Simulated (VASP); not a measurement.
Write the native input for VASP 6.6.1 that does the following.

* Task: single point
* Functional: PBEsol
* Potentials or basis: VASP PAW PBE potentials, release 64 (Ac, C)
* Cutoff: 520 eV
* k mesh: 10 × 10 × 10
* Occupations: gaussian, width 0.05 eV
* Spin: no spin polarisation
* Dipole correction: no
* Further INCAR settings: ALGO = Normal; EDIFF = 1e-07; NBANDS = 14

The structure of AcC lies in POSCAR:

```
AcC
1.0
    3.7748285890     -0.0000000001      0.0000000000
   -1.8874142944      3.2690974531      0.0000000000
    0.0000000000      0.0000000000      3.3892886372
Ac C
1 1
Direct
    0.0000000000      0.0000000000      0.0000000000
    0.6666666667      0.3333333333      0.5000000000
```

These files were run (other wordings do the same):

INCAR

```
PREC = Accurate
ENCUT = 520
EDIFF = 1E-7
ISMEAR = 0
SIGMA = 0.05
LREAL = False
LASPH = True
NELM = 100
ALGO = Normal
ISIF = 2
LWAVE = False
LCHARG = False
GGA = PS
NBANDS = 14
```

KPOINTS

```
regular mesh
0
Gamma
  10 10 10
```

Potentials or basis: VASP PAW PBE potentials, release 64 (Ac, C).

Run with:

```console
$ cat potpaw_PBE.64/Ac/POTCAR potpaw_PBE.64/C/POTCAR > POTCAR
$ mpirun -np 1 vasp_std > vasp.out
```

It gave:

The pressure is -0.3 GPa. The band gap on the k mesh is zero (an odd number of electrons rules out a gap without spin polarisation).

Caveat: the PAW data sets were made with another functional, which shifts forces and pressure a little; spin-orbit coupling is left out, which moves the levels of the heavy elements; an odd number of electrons without spin polarisation forces a metal; a magnetic or distorted state may lie lower.

It took 32 s on 1 thread of AMD EPYC 9R14 (Zen 4), on a shared host, peak memory 0.18 GiB.
